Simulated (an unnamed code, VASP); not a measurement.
## Li: VASP beside the unnamed code

```
Li
1.0
    -0.00024    3.13048    0.00495
    -0.03575    0.01021    5.19471
     9.94315    0.00082   -0.06641
Li
8
Direct
  0.25040 0.58852 0.25058
  0.75298 0.08902 0.24977
  0.24777 0.91097 0.75006
  0.74500 0.41118 0.74967
  0.75046 0.74922 0.00026
  0.24796 0.25006 0.49970
  0.75134 0.75157 0.50020
  0.25408 0.24948 0.99977
```

Change from the starting cell: cell x1, atoms moved at random (sigma 0.1 Å) and cell strained at random (1.5 %), then relaxed without symmetry.

Alike in both runs: functional PBE; k mesh 8 × 4 × 2; occupations gaussian, width 0.2 eV; no spin polarisation.

The unnamed code relaxed the structure, and its values are those at the end. VASP's run is a single point on that final structure, the one shown.

|  | VASP | unnamed code |
| --- | --- | --- |
| version | VASP 6.6.1 | unnamed code |
| potentials or method | VASP PAW PBE potentials, release 64 (Li_sv) | scalar-relativistic, plane waves, PAW |
| plane-wave cutoff (eV) | 520 | 420 |
| valence electrons in the cell | 24 | 24 |

|  | VASP | unnamed code | unnamed code less VASP |
| --- | --- | --- | --- |
| gap on the k mesh at the Fermi level (eV) | none | none | - |
| rms of the force components (eV/Å) | 0.005 | 0.005 | +0.0001 |

A gap of «none» marks a metal or a gap that the smearing closes. The functional is the same, so the differences come from potentials, cutoffs and numerics.

Noted on VASP's run: the cutoff is under 1.25 times that of the potentials, so the pressure is a little rough.

Run times:

- unnamed code: 50 s of wall time on 1 thread of an Arm Neoverse V1, started by `dft run input.yaml --threads 1 --pin off --max-ram 2560MiB --backend cpu --events-out ev --progress --plain --runs-dir out`.

Each run was timed once on a shared host, so it is rough. The unnamed code's time covers its whole relaxation, of 5 steps. The unnamed code was a development build.
